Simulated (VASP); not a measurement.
# BaZrO3 (Pm-3m) in VASP: further runs

The runs below take BaZrO3 through single point, with r2SCAN, PBE, LDA, PBEsol+D4.

Everything below comes from runs of VASP 6.6.1. Logs are shortened: lines on timing, memory, paths and dates and some standing lists are left out, and cuts for length are marked.

## (1) The cell of the first run

It takes space group Pm-3m (No. 221, cubic). Conventional cell: a = 4.191 Å, b = 4.191 Å, c = 4.191 Å, α = 90.00°, β = 90.00°, γ = 90.00°. Ba (site symmetry m-3m) has 12 O at 2.96 Å and 8 Zr at 3.63 Å within 3.9 Å. Within 2.8 Å of Zr (site symmetry m-3m) lie 6 O at 2.10 Å. Within 2.8 Å of O (site symmetry 4/mmm) lie 2 Zr at 2.10 Å.

## (2) Single point, r2SCAN

POSCAR

```
BaZrO3
1.0
    4.1913400000      0.0000000000      0.0000000000
    0.0000000000      4.1913400000      0.0000000000
    0.0000000000      0.0000000000      4.1913400000
Ba Zr O
1 1 3
Direct
    0.0000000000      0.0000000000      0.0000000000
    0.5000000000      0.5000000000      0.5000000000
    0.5000000000      0.5000000000      0.0000000000
    0.5000000000      0.0000000000      0.5000000000
    0.0000000000      0.5000000000      0.5000000000
```

INCAR.step1

```
ALGO = Normal ; EDIFF = 1E-5
ENCUT = 1480 ; GGA = PE
GGA_COMPAT = F ; ISMEAR = -1
LASPH = T ; LCHARG = F
LREAL = F ; LWAVE = T
NBANDS = 28 ; NELM = 120
PREC = Accurate ; SIGMA = 0.05
```

INCAR.step2

```
ALGO = Normal ; EDIFF = 1E-6
ENCUT = 1480 ; GGA_COMPAT = F
ISIF = 2 ; ISMEAR = -1
ISTART = 1 ; LASPH = T
LCHARG = F ; LMIXTAU = T
LREAL = F ; LWAVE = F
METAGGA = R2SCAN ; NBANDS = 28
NELM = 120 ; PREC = Accurate
SIGMA = 0.05
```

KPOINTS

```
k-points
0
Gamma
  6 6 6
```

Potentials or basis: VASP PAW PBE potentials, release 64 (Ba_sv, Zr_sv, O_h).

Command:

```console
$ cat potpaw_PBE.64/Ba_sv/POTCAR potpaw_PBE.64/Zr_sv/POTCAR potpaw_PBE.64/O_h/POTCAR > POTCAR
$ cp INCAR.step1 INCAR
$ mpirun -np 1 vasp_std > vasp.out
$ cp INCAR.step2 INCAR
$ mpirun -np 1 vasp_std > vasp.out
```

OUTCAR:

```text
EDIFF = 1E-6
   ENCUT = 1480
   ISIF = 2
   ISMEAR = -1
   ISTART = 1
   LASPH = T
   LREAL = F
   METAGGA = R2SCAN
   NELM = 120
   PREC = Accurate

 ion  position               nearest neighbor table
   1  0.000  0.000  0.000-   3 2.96   4 2.96   5 2.96   4 2.96   5 2.96   3 2.96   5 2.96   5 2.96
                             3 2.96   4 2.96   4 2.96   3 2.96   2 3.63   2 3.63   2 3.63   2 3.63
   2  0.500  0.500  0.500-   3 2.10   4 2.10   5 2.10   3 2.10   4 2.10   5 2.10   1 3.63   1 3.63
                             1 3.63   1 3.63   1 3.63   1 3.63   1 3.63   1 3.63
   3  0.500  0.500  0.000-   2 2.10   2 2.10   1 2.96   1 2.96   1 2.96   1 2.96
   4  0.500  0.000  0.500-   2 2.10   2 2.10   1 2.96   1 2.96   1 2.96   1 2.96
   5  0.000  0.500  0.500-   2 2.10   2 2.10   1 2.96   1 2.96   1 2.96   1 2.96

  LATTYP: Found a simple cubic cell.
 ALAT       =     4.1913400000

  Lattice vectors:

 A1 = (   4.1913400000,   0.0000000000,   0.0000000000)
 A2 = (   0.0000000000,   4.1913400000,   0.0000000000)
 A3 = (   0.0000000000,   0.0000000000,   4.1913400000)

Analysis of symmetry for initial positions (statically):
=====================================================================
 Subroutine PRICEL returns:
 Original cell was already a primitive cell.

 Routine SETGRP: Setting up the symmetry group for a
 simple cubic supercell.

 Subroutine GETGRP returns: Found 48 space group operations
 (whereof 48 operations were pure point group operations)
 out of a pool of 48 trial point group operations.

The static configuration has the point symmetry O_h .

Analysis of symmetry for dynamics (positions and initial velocities):
=====================================================================
 Subroutine PRICEL returns:
 Original cell was already a primitive cell.

 Routine SETGRP: Setting up the symmetry group for a
 simple cubic supercell.

 Subroutine GETGRP returns: Found 48 space group operations
 (whereof 48 operations were pure point group operations)
 out of a pool of 48 trial point group operations.

The dynamic configuration has the point symmetry O_h .

 Subroutine INISYM returns: Found 48 space group operations
 (whereof 48 operations are pure point group operations),
 and found     1 'primitive' translations

----------------------------------------------------------------------------------------

                                     Primitive cell

  volume of cell :      73.6307

  direct lattice vectors                    reciprocal lattice vectors
     4.191340000  0.000000000  0.000000000     0.238587182  0.000000000  0.000000000
     0.000000000  4.191340000  0.000000000     0.000000000  0.238587182  0.000000000
     0.000000000  0.000000000  4.191340000     0.000000000  0.000000000  0.238587182

  length of vectors
     4.191340000  4.191340000  4.191340000     0.238587182  0.238587182  0.238587182

  position of ions in fractional coordinates (direct lattice)
     0.000000000  0.000000000  0.000000000
     0.500000000  0.500000000  0.500000000
     0.500000000  0.500000000  0.000000000
     0.500000000  0.000000000  0.500000000
     0.000000000  0.500000000  0.500000000

  ion indices of the primitive-cell ions
   primitive index   ion index
                 1           1
                 2           2
                 3           3
                 4           4
                 5           5

----------------------------------------------------------------------------------------

 KPOINTS: k-points

Automatic generation of k-mesh.
 Grid dimensions read from file:
 generate k-points for:    6    6    6

 Generating k-lattice:

  Cartesian coordinates                     Fractional coordinates (reciprocal lattice)
     0.039764530  0.000000000  0.000000000     0.166666667  0.000000000  0.000000000
     0.000000000  0.039764530  0.000000000     0.000000000  0.166666667  0.000000000
     0.000000000  0.000000000  0.039764530     0.000000000  0.000000000  0.166666667

  Length of vectors
     0.039764530  0.039764530  0.039764530

  Shift w.r.t. Gamma in fractional coordinates (k-lattice)
     0.000000000  0.000000000  0.000000000

 Subroutine IBZKPT returns following result:
 ===========================================

 Found     20 irreducible k-points:

 Following reciprocal coordinates:
            Coordinates               Weight
  0.000000  0.000000  0.000000      1.000000
  0.166667  0.000000  0.000000      6.000000
  0.333333  0.000000  0.000000      6.000000
  0.500000  0.000000  0.000000      3.000000
  0.166667  0.166667  0.000000     12.000000
  0.333333  0.166667  0.000000     24.000000
[... 12 lines left out ...]
  0.500000  0.500000  0.333333      6.000000
  0.500000  0.500000  0.500000      1.000000
   k-points           NKPTS =     20   k-points in BZ     NKDIM =     20   number of bands    NBANDS=     28
   number of dos      NEDOS =    301   number of ions     NIONS =      5
   total plane-waves  NPLWV = 157464
   dimension x,y,z NGX =    54 NGY =   54 NGZ =   54
   dimension x,y,z NGXF=   108 NGYF=  108 NGZF=  108
   ions per type =               1   1   3
   NGX,Y,Z   is equivalent  to a cutoff of  21.42, 21.42, 21.42 a.u.
   NGXF,Y,Z  is equivalent  to a cutoff of  42.84, 42.84, 42.84 a.u.
 SYSTEM =  unknown system
   PREC   = accura    normal or accurate (medium, high low for compatibility)
   ISTART =      1    job   : 0-new  1-cont  2-samecut
   ICHARG =      0    charge: 1-file 2-atom 10-const
   ISPIN  =      1    spin polarized calculation?
   LNONCOLLINEAR =      F non collinear calculations
   LSORBIT =      F    spin-orbit coupling
   LASPH  =      T    aspherical Exc in radial PAW
   ENCUT  = 1480.0 eV 108.78 Ry   10.43 a.u.  13.15 13.15 13.15*2*pi/ulx,y,z
   NELM   =    120;   NELMIN=  2; NELMDL=  0     # of ELM steps
   EDIFF  = 0.1E-05   stopping-criterion for ELM
   LREAL  =      F    real-space projection
[... 7 lines left out ...]
   TEBEG  =    0.0;   TEEND  =   0.0 temperature during run
   PSTRESS=    0.0 pullay stress
   NELECT =      40.0000    total number of electrons
   NUPDOWN=      -1.0000    fix difference up-down
   EMIN   =  10.00;   EMAX   =-10.00  energy-range for DOS
   EFERMI =   0.00;   METHOD = LEGACY
   ISMEAR =    -1;   SIGMA  =   0.05  broadening in eV -4-tet -1-fermi 0-gaus
   EFERMI_NEDOS =   21; number of points for ismear=-14 and -15
   IALGO  =     38    algorithm
   IMIX   =      4    mixing-type and parameters
     AMIX     =   0.40;   BMIX     =  1.00
     AMIX_MAG =   1.60;   BMIX_MAG =  1.00
  volume/ion in A,a.u.               =      14.73        99.38
  Fermi-wavevector in a.u.,A,eV,Ry     =   1.335802  2.524299 24.277770  1.784366
  Thomas-Fermi vector in A             =   2.464478
   LORBIT       =      0    0 simple, 1 ext, 2 COOP (PROOUT), +10 PAW based schemes
   METAGGA = R2SCAN    functional components
   LHFCALC =     F    Hartree Fock is set to
   AEXX    =    0.0000 exact exchange contribution
   IVDW    =     0    specifies the selected vdW correction
   LEPSILON=     F    determine dielectric tensor
   LRPA    =     F    only Hartree local field effects (RPA)
 non-spin polarized calculation
  energy-cutoff  :     1480.00
  volume of cell :       73.63
 maximum number of plane-waves:      9570
 NGX is ok and might be reduce to    54
   NGX = 27   NGY = 27   NGZ = 27

 number of electron      39.9999997 magnetization

 Free energy of the ion-electron system (eV)
  ---------------------------------------------------
  ext. energy  EPLUGINS =         0.00000000
  ---------------------------------------------------
  free energy    TOTEN  =       -85.13348152 eV

  energy without entropy =      -85.13348152  energy(sigma->0) =      -85.13348152

 E-fermi :   5.0345     XC(G=0): -11.3940

 val. band max:        3.7900521403   @ k =   0.5000   0.5000   0.5000
 cond. band min:       7.5051174401   @ k =   0.0000   0.0000   0.0000
 fundamental gap:      3.7150652998
 Fermi energy:         5.0345402793

 k-point     1 :       0.0000    0.0000    0.0000
  band No.  band energies     occupation
      1     -44.7131      2.00000
      2     -22.2025      2.00000
      3     -22.1559      2.00000
      4     -22.1559      2.00000
      5     -22.1559      2.00000
      6     -13.5464      2.00000
[... 20 lines left out ...]
     27      11.7777      0.00000
     28      11.7777      0.00000

 k-point     2 :       0.1667    0.0000    0.0000
  band No.  band energies     occupation
      1     -44.7121      2.00000
      2     -22.3319      2.00000
      3     -22.1542      2.00000
      4     -22.1542      2.00000
      5     -22.0841      2.00000
      6     -13.5534      2.00000
[... 20 lines left out ...]
     27      11.7793      0.00000
     28      12.6148      0.00000

 k-point     3 :       0.3333    0.0000    0.0000
  band No.  band energies     occupation
      1     -44.7102      2.00000
      2     -22.4951      2.00000
      3     -22.1506      2.00000
      4     -22.1506      2.00000
      5     -22.0294      2.00000
      6     -13.6558      2.00000
[... 20 lines left out ...]
     27      12.0390      0.00000
     28      12.4497      0.00000

 k-point     4 :       0.5000    0.0000    0.0000
  band No.  band energies     occupation
      1     -44.7093      2.00000
      2     -22.5668      2.00000
      3     -22.1489      2.00000
      4     -22.1489      2.00000
      5     -22.0087      2.00000
      6     -13.7128      2.00000
[... 454 lines left out ...]
     27      12.6535      0.00000
     28      13.3495      0.00000

 k-point    19 :       0.5000    0.5000    0.3333
  band No.  band energies     occupation
      1     -44.7028      2.00000
      2     -22.4290      2.00000
      3     -22.4290      2.00000
      4     -22.3588      2.00000
      5     -22.0758      2.00000
      6     -12.6039      2.00000
[... 20 lines left out ...]
     27      12.9203      0.00000
     28      13.6662      0.00000

 k-point    20 :       0.5000    0.5000    0.5000
  band No.  band energies     occupation
      1     -44.7019      2.00000
      2     -22.4265      2.00000
      3     -22.4265      2.00000
      4     -22.4265      2.00000
      5     -22.0666      2.00000
      6     -12.3105      2.00000
[... 20 lines left out ...]
     27      13.5419      0.00000
     28      13.5419      0.00000

------------------------ aborting loop because EDIFF is reached ----------------------------------------

  FORCE on cell =-STRESS in cart. coord.  units (eV):
  Direction    XX          YY          ZZ          XY          YZ          ZX
  --------------------------------------------------------------------------------------
  -------------------------------------------------------------------------------------
  Total        1.1846342      1.1846342      1.1846342      0.0000000     -0.0000000      0.0000000
  in kB       25.7772253     25.7772253     25.7772253      0.0000000     -0.0000000      0.0000000
  external PRESSURE =      25.7772253 kB  Pullay stress =       0.0000000 kB

 VOLUME and BASIS-vectors are now :
 -----------------------------------------------------------------------------
  energy-cutoff  :     1480.00
  volume of cell :       73.63
      direct lattice vectors                 reciprocal lattice vectors
     4.191340000  0.000000000  0.000000000     0.238587182  0.000000000  0.000000000
     0.000000000  4.191340000  0.000000000     0.000000000  0.238587182  0.000000000
     0.000000000  0.000000000  4.191340000     0.000000000  0.000000000  0.238587182

 POSITION                                       TOTAL-FORCE (eV/Angst)
 -----------------------------------------------------------------------------------
      0.00000      0.00000      0.00000         0.000000      0.000000      0.000000
      2.09567      2.09567      2.09567         0.000000      0.000000      0.000000
      2.09567      2.09567      0.00000         0.000000      0.000000      0.000000
      2.09567      0.00000      2.09567         0.000000      0.000000      0.000000
      0.00000      2.09567      2.09567         0.000000      0.000000      0.000000
 -----------------------------------------------------------------------------------
    total drift:                                0.000000      0.000000      0.000000

  FREE ENERGIE OF THE ION-ELECTRON SYSTEM (eV)
  ---------------------------------------------------
  free  energy   TOTEN  =       -85.1334815173 eV

  energy  without entropy=      -85.1334815173  energy(sigma->0) =      -85.13348152
```

Wall time 6.1 min (1 thread of Intel Xeon Platinum 8559C (Emerald Rapids), shared host); peak memory 0.56 GiB.

What came out:

| Property | Result |
| --- | --- |
| Free energy | -85.1335 eV |
| Pressure | 2.6 GPa |
| Band gap on the k mesh | 3.71 eV (least direct gap 3.95 eV) |

Levels at points of the mesh, in eV from the valence-band top:
| k point | band 18 | band 19 | band 20 | band 21 | band 22 | band 23 |
| --- | --- | --- | --- | --- | --- | --- |
| (0.00, 0.00, 0.00) | -0.24 | -0.24 | -0.24 | 3.71 | 3.71 | 3.71 |
| (0.50, 0.00, 0.00) | -1.68 | -0.47 | -0.47 | 4.16 | 6.23 | 6.23 |
| (0.50, 0.50, 0.00) | -0.94 | -0.81 | -0.08 | 6.20 | 6.20 | 7.00 |
| (0.50, 0.50, 0.50) | 0.00 | 0.00 | 0.00 | 6.63 | 6.63 | 6.63 |

Caveat: the PAW data sets were made with another functional, which shifts forces and pressure a little; spin-orbit coupling is left out, which moves the levels of the heavy elements.

## (3) Single point, PBE

This run uses another cell than the first one, of 14.25 Å³/atom.

INCAR

```
SYSTEM = BaZrO3
  PREC = Accurate
  ENCUT = 1340
  EDIFF = 1E-6
  ISMEAR = -1
  SIGMA = 0.05
  LREAL = .FALSE.
  LASPH = .TRUE.
  NELM = 120
  ALGO = Normal
  ISIF = 2
  LWAVE = .FALSE.
  LCHARG = .FALSE.
  GGA = PE
  NBANDS = 28
  GGA_COMPAT = .FALSE.
```

KPOINTS

```
Automatic mesh
0
G
  6 6 6
  0 0 0
```

POSCAR, as its differences from that of step 2:

```diff
@@ -2,5 +2,5 @@
 1.0
-    4.1913400000      0.0000000000      0.0000000000
-    0.0000000000      4.1913400000      0.0000000000
-    0.0000000000      0.0000000000      4.1913400000
+    4.1452929996      0.0000000000      0.0000000000
+    0.0000000000      4.1452929996      0.0000000000
+    0.0000000000      0.0000000000      4.1452929996
 Ba Zr O
```

Potentials or basis: VASP PAW PBE potentials, release 64 (Ba_sv, Zr_sv, O_h).

Command:

```console
$ cat potpaw_PBE.64/Ba_sv/POTCAR potpaw_PBE.64/Zr_sv/POTCAR potpaw_PBE.64/O_h/POTCAR > POTCAR
$ mpirun -np 1 vasp_std > vasp.out
```

Wall time 2.3 min (1 thread of Intel Xeon Platinum 8259CL at 2.50GHz (Skylake/Cascade Lake), shared host); peak memory 0.45 GiB.

The run converged. Its results:

```yaml
Free_energy: -41.5895 eV
Pressure: 11.1 GPa
Band_gap_on_the_k_mesh: 3.27 eV (least direct gap 3.45 eV)
```

Levels at points of the mesh, in eV from the valence-band top:
```tsv
k point	band 17	band 18	band 19	band 20	band 21	band 22	band 23	band 24
(0.00, 0.00, 0.00)	-1.03	-0.18	-0.18	-0.18	3.27	3.27	3.27	4.70
(0.50, 0.00, 0.00)	-1.78	-1.77	-0.39	-0.39	3.75	5.94	5.94	6.56
(0.50, 0.50, 0.00)	-0.92	-0.92	-0.70	-0.08	5.90	5.90	6.65	6.70
(0.50, 0.50, 0.50)	-2.55	0.00	0.00	0.00	6.12	6.12	6.12	7.30
```

Caveat: the cell stands under pressure; spin-orbit coupling is left out, which moves the levels of the heavy elements.

(Continued in part 2 of 2.)
